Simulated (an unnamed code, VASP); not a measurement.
# One calculation of Lu, two programs

INCAR

```
SYSTEM = Lu
  PREC = Accurate
  ENCUT = 520
  EDIFF = 1E-7
  ISMEAR = -1
  SIGMA = 0.1
  LREAL = .False.
  LASPH = .True.
  NELM = 60
  ALGO = Normal
  ISIF = 2
  LWAVE = .False.
  LCHARG = .True.
  GGA = CA
  LELF = .True.
  LVHAR = .True.
  NBANDS = 32
```

KPOINTS

```
Automatic mesh
0
Gamma
  18 18 10
  0 0 0
```

POSCAR

```
Lu
1.0
    3.3366788552      0.0000000000      0.0000000000
   -1.6683394276      2.8896486529      0.0000000000
    0.0000000000      0.0000000000      5.1814256571
Lu
2
Direct
    0.3333333333      0.6666666667      0.2500000000
    0.6666666667      0.3333333333      0.7500000000
```

Input for the unnamed code:

```yaml
crystal:
  lattice:
    - [3.3366788552, 0.0, 0.0]
    - [-1.6683394276, 2.8896486529, 0.0]
    - [0.0, 0.0, 5.1814256571]
  atoms:
    - { symbol: Lu, position: [0.3333333333, 0.6666666667, 0.25] }
    - { symbol: Lu, position: [0.6666666667, 0.3333333333, 0.75] }
hamiltonian:
  xc: lda
  pseudopotentials:
    kind: paw
    paw:
      Lu: "pseudopotentials/Lu.paw"
basis:
  ecutwfc: 420
  fft_grid_basis: typed
kpoints:
  mp_grid: { grid: [18, 18, 10], shift: [0, 0, 0] }
magnetization:
  spin_polarized: false
scf:
  occupations: { method: fermi_dirac, width: 0.1 }
output:
  stress: true
```

Alike in both runs: task single point; functional LDA; k mesh 18 × 18 × 10; occupations fermi-dirac, width 0.1 eV; no spin polarisation.

```csv
,VASP,unnamed code
version,VASP 6.6.1,unnamed code
potentials or method,"VASP PAW PBE potentials, release 64 (Lu)","plane waves (420 eV) with PAW, scalar-relativistic"
plane-wave cutoff (eV),520,420
valence electrons in the cell,50,50
```

|  | VASP | unnamed code | unnamed code less VASP |
| --- | --- | --- | --- |
| pressure (GPa) | 2.6 | 2.4 | -0.26 |
| traceless stress, the component that is largest in VASP (GPa) | 0.21 | 0.17 | -0.039 |

VASP's potentials were made for PBE, not for LDA, and the unnamed code warns of the same on its side. LDA's correlation is that of Perdew and Zunger in VASP and of Perdew and Wang (1992) in the unnamed code.

Neither program's run includes spin-orbit coupling.
